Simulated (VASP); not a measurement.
# Hf30SiO64 (a cell with a defect) in VASP: single point with PBE

Aim: the single point of Hf30SiO64 (a cell with a defect) with PBE.

Everything below comes from runs of VASP 6.6.1. Logs are shortened: lines on timing, memory, paths and dates and some standing lists are left out, and cuts for length are marked.

## (1) The cell of the first run

The cell holds a defect, 95 atoms: a = 10.323 Å, b = 10.425 Å, c = 10.705 Å, α = 90.00°, β = 99.66°, γ = 90.00°.

## (2) Single point, PBE

INCAR

```
SYSTEM = Hf30SiO64
PREC = Accurate
ENCUT = 520
EDIFF = 1E-6
ISMEAR = -1
SIGMA = 0.01
LREAL = Auto
LASPH = .TRUE.
NELM = 120
ALGO = Normal
ISIF = 2
LWAVE = .FALSE.
LCHARG = .FALSE.
GGA = PE
NELECT = 692.0
NBANDS = 397
GGA_COMPAT = .FALSE.
```

KPOINTS

```
regular mesh
0
G
  1 1 1
  0 0 0
```

POSCAR

```
Hf30SiO64
1.0
   10.3232443400      0.0000000000     -0.0100672100
    0.0000000000     10.4249879500      0.0000000000
   -1.7858212400      0.0000000000     10.5551946600
Hf Si O
30 1 64
Direct
    0.1480264435      0.2406809613      0.3568209841
    0.3661311020      0.2767009804      0.1551318350
    0.1386477675      0.0253105469      0.1047768034
    0.1443557692      0.2290442687      0.8530831236
    0.3634388092      0.4775909475      0.8946006456
    0.3755282893      0.2875760164      0.6355193580
    0.1390663600      0.0256694028      0.6024927356
    0.1395092947      0.7215902951      0.3546199411
    0.3602074171      0.9812564098      0.3935241359
    0.3560132847      0.7697590145      0.1438869251
    0.1412180675      0.5198304126      0.1077108368
    0.1382895838      0.7251192246      0.8532806823
    0.3652910322      0.9780579516      0.8936046984
    0.3575651991      0.7744480787      0.6418519634
    0.1417952417      0.5190579356      0.6001857706
    0.6342376038      0.2249681352      0.3519106443
    0.8582173597      0.4700117701      0.4011286790
    0.8634891647      0.2698024862      0.1478370089
    0.6385500478      0.0194295934      0.1016165151
    0.6431736162      0.2318451381      0.8530078786
    0.8633289820      0.4755182971      0.8963810176
    0.8606645499      0.2730353681      0.6475542567
    0.6399252687      0.0196535992      0.6051266566
    0.6282534054      0.7294767527      0.3530807589
    0.8674738582      0.9779189081      0.3996016282
    0.8636461187      0.7710869315      0.1497240918
    0.6372092389      0.5205379416      0.1085934404
    0.6416849385      0.7239104197      0.8562355959
    0.8646783908      0.9767179851      0.8950202613
    0.8581403670      0.7609558679      0.6508402377
    0.5702985785      0.5592205497      0.5577769848
    0.2186529595      0.3681726454      0.4999318342
    0.2771989471      0.1222679508      0.2612626916
    0.2766282360      0.1277974434      0.0111316004
    0.2095921114      0.3673332211      0.2249231212
    0.0312471696      0.1593876335      0.1770407638
    0.4678676306      0.4147401549      0.0744455321
    0.4703470473      0.3225088084      0.3233968856
    0.0370130898      0.0899975635      0.4264083694
    0.2277656117      0.3735950895      0.9851810332
    0.2787262287      0.1209134040      0.7593298648
    0.2847266368      0.1325202177      0.5104273244
    0.2341721131      0.3797443847      0.7392576916
    0.0345374396      0.1635705475      0.6766277811
    0.4990939696      0.4255965291      0.5876120694
    0.4697877580      0.3335147722      0.8247155934
    0.0337767126      0.0879906838      0.9249260749
    0.2256806323      0.8783371328      0.4854766146
    0.2608134966      0.6354442923      0.2440789800
    0.2794633731      0.6266423303      0.0062079437
    0.2219103497      0.8838894332      0.2373261304
    0.0202684910      0.6511201846      0.1816906703
    0.4675786684      0.9127520635      0.0698277174
    0.4658123056      0.8462176822      0.3151671899
    0.0229924223      0.5893854211      0.4297695215
    0.2242403841      0.8694886535      0.9864872036
    0.2762469993      0.6214362393      0.7611874348
    0.2598929668      0.6423990695      0.5174626134
    0.2255014909      0.8785608384      0.7360994429
    0.0292250917      0.6580398311      0.6786466698
    0.4686800357      0.9104862384      0.5720836508
    0.4676994109      0.8326181141      0.8215739440
    0.0355259295      0.5891490543      0.9307295889
    0.7374716688      0.3490262351      0.4829263064
    0.7789435284      0.1193100489      0.2620357857
    0.7778302679      0.1277442345      0.0114751406
    0.7257742580      0.3781312227      0.2375720295
    0.5355240882      0.1597518212      0.1667792922
    0.9657972641      0.4102292621      0.0738121103
    0.9680162094      0.3379611502      0.3259280462
    0.5390825293      0.0776939241      0.4240603761
    0.7229378283      0.3707273909      0.9928586634
    0.7776661373      0.1159724236      0.7632519910
    0.7808938729      0.1140179819      0.5184865671
    0.7400596507      0.3676613343      0.7540033790
    0.5392658586      0.1664680988      0.6691219705
    0.9665027871      0.4143267954      0.5779387612
    0.9800021457      0.3426490742      0.8245595142
    0.5377923379      0.0806853080      0.9179580210
    0.7325160180      0.8569853375      0.4879315998
    0.7695254112      0.6205991349      0.2769160501
    0.7725116096      0.6266505004      0.0229846404
    0.7253439873      0.8789347415      0.2372117331
    0.5317248804      0.6664929767      0.1707173139
    0.9689970621      0.9094619542      0.0737202279
    0.9701958941      0.8376565089      0.3244689622
    0.5033853833      0.6115741926      0.4196088605
    0.7273747437      0.8684566539      0.9859733541
    0.7913758696      0.6341004689      0.7852514701
    0.7299260320      0.6045685319      0.5342429845
    0.7244586738      0.8763247130      0.7371230640
    0.5361902649      0.6620549967      0.6678346536
    0.9709523268      0.9094281760      0.5767895528
    0.9698064436      0.8391820919      0.8218816116
    0.5361538613      0.5830879792      0.9226974994
```

Potentials or basis: VASP PAW PBE potentials, release 64 (Hf_pv, Si, O).

Started as:

```sh
$ cat potpaw_PBE.64/Hf_pv/POTCAR potpaw_PBE.64/Si/POTCAR potpaw_PBE.64/O/POTCAR > POTCAR
$ mpirun -np 1 vasp_gam > vasp.out
```

OUTCAR:

```text
SYSTEM = Hf30SiO64
   PREC = Accurate
   ENCUT = 520
   EDIFF = 1E-6
   ISMEAR = -1
   LREAL = Auto
   LASPH = .TRUE.
   NELM = 120
   ISIF = 2
   GGA = PE
   NELECT = 692.0

 ion  position               nearest neighbor table
   1  0.148  0.241  0.357-  32 2.07  70 2.09  35 2.11  39 2.15  33 2.19  36 2.26  42 2.28   2 3.39
                            18 3.39   9 3.46   7 3.47   3 3.50   6 3.51
   2  0.366  0.277  0.155-  38 1.99  37 2.06  35 2.11  68 2.12  33 2.25  34 2.27  40 2.34  16 3.23
                             1 3.39  11 3.42   5 3.48   3 3.50   4 3.67
   3  0.139  0.025  0.105-  36 2.02  85 2.11  51 2.13  47 2.15  34 2.16  33 2.25  56 2.32  29 3.34
                             4 3.44  10 3.46   1 3.50   2 3.50  13 3.55   9 3.55
   4  0.144  0.229  0.853-  78 2.05  47 2.09  44 2.14  40 2.15  41 2.16  34 2.25  43 2.28  22 3.39
                             7 3.41   5 3.42   3 3.44  13 3.45   6 3.65   2 3.67
   5  0.363  0.478  0.895-  46 2.07  95 2.07  40 2.13  37 2.15  57 2.16  43 2.20  50 2.22  27 3.36
                             4 3.42   6 3.43  12 3.45   2 3.48  11 3.52  15 3.60
   6  0.376  0.288  0.636-  45 2.04  76 2.09  46 2.15  32 2.16  43 2.20  42 2.21  41 2.49  20 3.35
                            15 3.39   5 3.43   1 3.51   7 3.64   4 3.65
   7  0.139  0.026  0.602-  44 2.04  93 2.10  39 2.11  59 2.18  42 2.23  41 2.25  48 2.26  25 3.28
                             4 3.41  14 3.44   1 3.47   9 3.48  13 3.60   6 3.64
   8  0.140  0.722  0.355-  49 2.07  55 2.08  86 2.11  58 2.13  52 2.17  48 2.24  51 2.35  26 3.33
                            15 3.37  11 3.38  10 3.47   9 3.52  14 3.54
   9  0.360  0.981  0.394-  54 2.04  71 2.08  33 2.12  48 2.12  61 2.18  42 2.23  51 2.25  23 3.38
                            14 3.43  10 3.46   1 3.46   7 3.48   8 3.52   3 3.55
  10  0.356  0.770  0.144-  84 2.09  49 2.10  53 2.12  54 2.14  50 2.15  51 2.19  56 2.24  24 3.31
                            11 3.40   9 3.46  13 3.46   3 3.46   8 3.47  12 3.55
  11  0.141  0.520  0.108-  35 2.07  52 2.10  69 2.12  49 2.12  63 2.15  50 2.23  40 2.29  21 3.37
                             8 3.38  10 3.40   2 3.42  12 3.46   5 3.52
  12  0.138  0.725  0.853-  63 2.03  94 2.09  60 2.13  57 2.15  56 2.16  50 2.25  59 2.31  30 3.33
                             5 3.45  11 3.46  15 3.46  14 3.50  13 3.51  10 3.55
  13  0.365  0.978  0.894-  79 2.06  62 2.07  53 2.11  41 2.16  56 2.21  59 2.28  34 2.29  19 3.32
                            14 3.42   4 3.45  10 3.46  12 3.51   3 3.55   7 3.60
  14  0.358  0.774  0.642-  61 2.04  58 2.06  59 2.13  62 2.15  92 2.16  48 2.25  57 2.29  31 3.37
                            13 3.42   9 3.43   7 3.44  28 3.45  15 3.45  12 3.50   8 3.54
  15  0.142  0.519  0.600-  58 2.07  77 2.09  60 2.12  32 2.13  55 2.15  43 2.18  57 2.29  17 3.36
                             8 3.37   6 3.39  14 3.45  12 3.46   5 3.60
  16  0.634  0.225  0.352-  38 1.95  71 2.04  64 2.07  68 2.18  65 2.20  67 2.31  74 2.43   2 3.23
                            17 3.43  19 3.44  23 3.45  25 3.50  18 3.51  22 3.64
  17  0.858  0.470  0.401-  70 2.03  64 2.07  55 2.09  77 2.11  81 2.16  67 2.25  90 2.53  22 3.34
                            15 3.36  16 3.43  18 3.43  24 3.58  27 3.59
  18  0.863  0.270  0.148-  69 2.04  36 2.06  70 2.15  66 2.16  67 2.16  65 2.25  72 2.27   1 3.39
                            17 3.43  21 3.44  19 3.47  27 3.48  16 3.51  20 3.59
  19  0.639  0.019  0.102-  68 2.00  53 2.07  83 2.15  79 2.16  66 2.18  88 2.29  65 2.30  13 3.32
                            16 3.44  26 3.46  20 3.47  18 3.47  29 3.50  25 3.66
  20  0.643  0.232  0.853-  46 2.06  79 2.10  75 2.12  72 2.15  73 2.18  76 2.19  66 2.28   6 3.35
                            21 3.39  22 3.42  23 3.45  19 3.47  29 3.49  18 3.59
  21  0.863  0.476  0.896-  78 2.07  89 2.10  63 2.12  69 2.13  75 2.13  72 2.21  82 2.37  11 3.37
                            20 3.39  22 3.40  28 3.43  18 3.44  27 3.55
  22  0.861  0.273  0.648-  77 2.05  75 2.07  44 2.11  64 2.14  78 2.20  74 2.23  73 2.30  17 3.34
                             4 3.39  21 3.40  20 3.42  23 3.47  16 3.64
  23  0.640  0.020  0.605-  76 2.03  61 2.08  74 2.10  71 2.13  91 2.14  73 2.26  80 2.40   9 3.38
                            16 3.45  20 3.45  22 3.47  30 3.50  25 3.50  29 3.58
  24  0.628  0.729  0.353-  87 2.00  54 2.06  81 2.12  80 2.12  84 2.14  83 2.32  90 2.42  31 2.96
                            10 3.31  27 3.42  26 3.55  25 3.56  17 3.58  30 3.66
  25  0.867  0.978  0.400-  86 2.05  39 2.08  93 2.14  65 2.17  74 2.19  80 2.21  83 2.32   7 3.28
                            26 3.43  16 3.50  23 3.50  30 3.53  24 3.56  19 3.66
  26  0.864  0.771  0.150-  52 2.03  85 2.05  86 2.12  82 2.14  83 2.15  88 2.29  81 2.39   8 3.33
                            25 3.43  19 3.46  29 3.47  27 3.48  24 3.55  28 3.60
  27  0.637  0.521  0.109-  84 2.05  37 2.05  82 2.11  67 2.13  95 2.19  72 2.26  81 2.32   5 3.36
                            24 3.42  28 3.44  26 3.48  18 3.48  21 3.55  17 3.59
[... 379 lines left out ...]
   TEBEG  =    0.0;   TEEND  =   0.0 temperature during run
   PSTRESS=    0.0 pullay stress
   NELECT =     692.0000    total number of electrons
   NUPDOWN=      -1.0000    fix difference up-down
   EMIN   =  10.00;   EMAX   =-10.00  energy-range for DOS
   EFERMI =   0.00;   METHOD = LEGACY
   ISMEAR =    -1;   SIGMA  =   0.01  broadening in eV -4-tet -1-fermi 0-gaus
   EFERMI_NEDOS =   21; number of points for ismear=-14 and -15
   IALGO  =     38    algorithm
   IMIX   =      4    mixing-type and parameters
     AMIX     =   0.40;   BMIX     =  1.00
     AMIX_MAG =   1.60;   BMIX_MAG =  1.00
  volume/ion in A,a.u.               =      11.96        80.68
  Fermi-wavevector in a.u.,A,eV,Ry     =   1.387868  2.622690 26.207227  1.926177
  Thomas-Fermi vector in A             =   2.512048
   LORBIT       =      0    0 simple, 1 ext, 2 COOP (PROOUT), +10 PAW based schemes
   GGA     = PE    functional components
   LHFCALC =     F    Hartree Fock is set to
   AEXX    =    0.0000 exact exchange contribution
   IVDW    =     0    specifies the selected vdW correction
   LEPSILON=     F    determine dielectric tensor
   LRPA    =     F    only Hartree local field effects (RPA)
 non-spin polarized calculation
  energy-cutoff  :      520.00
  volume of cell :     1135.76
 maximum number of plane-waves:     15281
 NGX is ok and might be reduce to    80
   NGX = 39   NGY = 39   NGZ = 39

 number of electron     691.9999966 magnetization

 Free energy of the ion-electron system (eV)
  ---------------------------------------------------
  ext. energy  EPLUGINS =         0.00000000
  ---------------------------------------------------
  free energy    TOTEN  =      -930.59338318 eV

  energy without entropy =     -930.59338318  energy(sigma->0) =     -930.59338318

 E-fermi :   3.1098     XC(G=0): -11.1721

 val. band max:        2.7972218743   @ k =   0.0000   0.0000   0.0000
 cond. band min:       6.8093503634   @ k =   0.0000   0.0000   0.0000
 fundamental gap:      4.0121284891
 Fermi energy:         3.1098376670

 k-point     1 :       0.0000    0.0000    0.0000
  band No.  band energies     occupation
      1     -27.1010      2.00000
      2     -27.0432      2.00000
      3     -26.9761      2.00000
      4     -26.9695      2.00000
      5     -26.9648      2.00000
      6     -26.9630      2.00000
[... 350 lines left out ...]
    357       7.5415      0.00000
    358       7.5618      0.00000
 [bands above 358 left out]

------------------------ aborting loop because EDIFF is reached ----------------------------------------

  FORCE on cell =-STRESS in cart. coord.  units (eV):
  Direction    XX          YY          ZZ          XY          YZ          ZX
  --------------------------------------------------------------------------------------
  -------------------------------------------------------------------------------------
  Total       10.1888812     13.3988239     22.5449629     -8.0736307      0.2035052      0.1285858
  in kB       14.3731092     18.9012666     31.8034148    -11.3891971      0.2870780      0.1813916
  external PRESSURE =      21.6925969 kB  Pullay stress =       0.0000000 kB

 VOLUME and BASIS-vectors are now :
 -----------------------------------------------------------------------------
  energy-cutoff  :      520.00
  volume of cell :     1135.76
      direct lattice vectors                 reciprocal lattice vectors
    10.323244340  0.000000000 -0.010067210     0.096884757  0.000000000  0.016391821
     0.000000000 10.424987950  0.000000000     0.000000000  0.095923372  0.000000000
    -1.785821240  0.000000000 10.555194660     0.000092406  0.000000000  0.094755715

 POSITION                                       TOTAL-FORCE (eV/Angst)
 -----------------------------------------------------------------------------------
      0.89089      2.50910      3.76482        -0.040509      0.019952     -0.057835
      3.50262      2.88460      1.63376         0.046481      0.017579      0.096081
      1.24418      0.26386      1.10454        -0.053118      0.012899     -0.037082
     -0.03323      2.38778      9.00301        -0.066449      0.002252     -0.061104
      2.15427      4.97888      9.43903         0.035479     -0.018011      0.064860
      2.74175      2.99798      6.70425         0.051272      0.030314      0.045945
[... 87 lines left out ...]
      8.54382      8.74846      8.66536        -0.027391     -0.019273     -0.019755
      3.88707      6.07869      9.73385         0.007400      0.004331      0.029631
 -----------------------------------------------------------------------------------
    total drift:                                0.023705      0.018823      0.012210

  FREE ENERGIE OF THE ION-ELECTRON SYSTEM (eV)
  ---------------------------------------------------
  free  energy   TOTEN  =      -930.5933831804 eV

  energy  without entropy=     -930.5933831804  energy(sigma->0) =     -930.59338318
```

Wall time 18 min (1 thread of Intel Xeon 6975P-C, shared host); peak memory 1.1 GiB.

Results:

```yaml
Free_energy: -930.5934 eV
Largest_force: 0.217 eV/Å
```

Forces on the atoms (eV/Å):
```
Hf  -0.041  0.020 -0.058
Hf   0.046  0.018  0.096
Hf  -0.053  0.013 -0.037
Hf  -0.066  0.002 -0.061
Hf   0.035 -0.018  0.065
Hf   0.051  0.030  0.046
Hf  -0.055  0.013 -0.058
Hf  -0.049 -0.043 -0.041
Hf   0.053 -0.012  0.045
Hf   0.032 -0.009  0.073
Hf  -0.054  0.009 -0.016
Hf  -0.056 -0.023 -0.049
Hf   0.067 -0.022  0.060
Hf   0.019  0.010  0.040
Hf  -0.048  0.011 -0.082
Hf  -0.052  0.010 -0.054
Hf   0.069 -0.082  0.048
Hf   0.058  0.023  0.060
Hf  -0.066  0.019 -0.059
Hf  -0.022  0.011 -0.075
Hf   0.053 -0.025  0.025
Hf   0.047  0.049  0.041
Hf  -0.046  0.040 -0.058
Hf  -0.091 -0.002 -0.100
Hf   0.060 -0.013  0.074
Hf   0.068  0.002  0.053
Hf  -0.046  0.006 -0.076
Hf  -0.013 -0.020 -0.052
Hf   0.059 -0.009  0.045
Hf   0.049  0.043  0.135
Si   0.015 -0.021  0.035
O   -0.016 -0.046  0.050
O   -0.035  0.001  0.011
O   -0.059 -0.010 -0.009
O    0.022 -0.038 -0.044
O    0.016  0.010 -0.001
O   -0.008  0.012 -0.027
O    0.067 -0.117 -0.113
O    0.007 -0.029  0.061
O    0.050  0.000 -0.034
O   -0.073 -0.033  0.042
O   -0.036 -0.010 -0.016
O    0.045  0.022  0.003
O    0.033  0.000  0.036
O   -0.136 -0.158  0.061
O    0.002  0.010 -0.038
O    0.014 -0.016  0.041
O    0.062  0.014  0.006
O   -0.070  0.085 -0.089
O   -0.037  0.007 -0.003
O    0.054  0.019 -0.024
O    0.020  0.047  0.023
O   -0.016  0.016 -0.045
O   -0.033 -0.022 -0.019
O    0.036 -0.032  0.029
O    0.048 -0.018 -0.005
O   -0.051 -0.001  0.017
O   -0.087  0.059  0.058
O    0.058 -0.003 -0.017
O    0.006  0.027  0.035
O   -0.021  0.012 -0.021
O   -0.022  0.007 -0.030
O    0.033 -0.009  0.025
O    0.094 -0.046 -0.056
O   -0.038  0.001  0.011
O   -0.045  0.001  0.013
O    0.048  0.012 -0.014
O    0.027 -0.003  0.042
O   -0.026 -0.001 -0.040
O   -0.018 -0.005 -0.032
O    0.002  0.009  0.041
O    0.046 -0.006 -0.010
O   -0.046 -0.010  0.017
O   -0.043 -0.040  0.002
O    0.065 -0.093  0.085
O    0.015  0.000  0.030
O   -0.019 -0.003 -0.049
O   -0.016 -0.031 -0.017
O    0.000 -0.001  0.045
O    0.035 -0.022 -0.020
O   -0.060 -0.003  0.021
O   -0.060  0.016  0.036
O    0.049  0.002 -0.030
O    0.015 -0.007  0.053
O   -0.025  0.018 -0.034
O   -0.038 -0.004 -0.041
O    0.103  0.139 -0.126
O    0.040  0.002 -0.010
O   -0.032  0.038  0.042
O    0.084  0.065 -0.030
O    0.050 -0.003 -0.018
O   -0.074  0.120  0.108
O   -0.011  0.034 -0.056
O   -0.027 -0.019 -0.020
O    0.007  0.004  0.030
```

Caveat: the k points lie up to 0.62 Å⁻¹ apart; the cell carries a net charge on a neutralising background, which shifts energy and pressure; the cell is charged against a uniform background, so pressure and absolute levels hang on convention; spin-orbit coupling is left out, which moves the levels of the heavy elements.
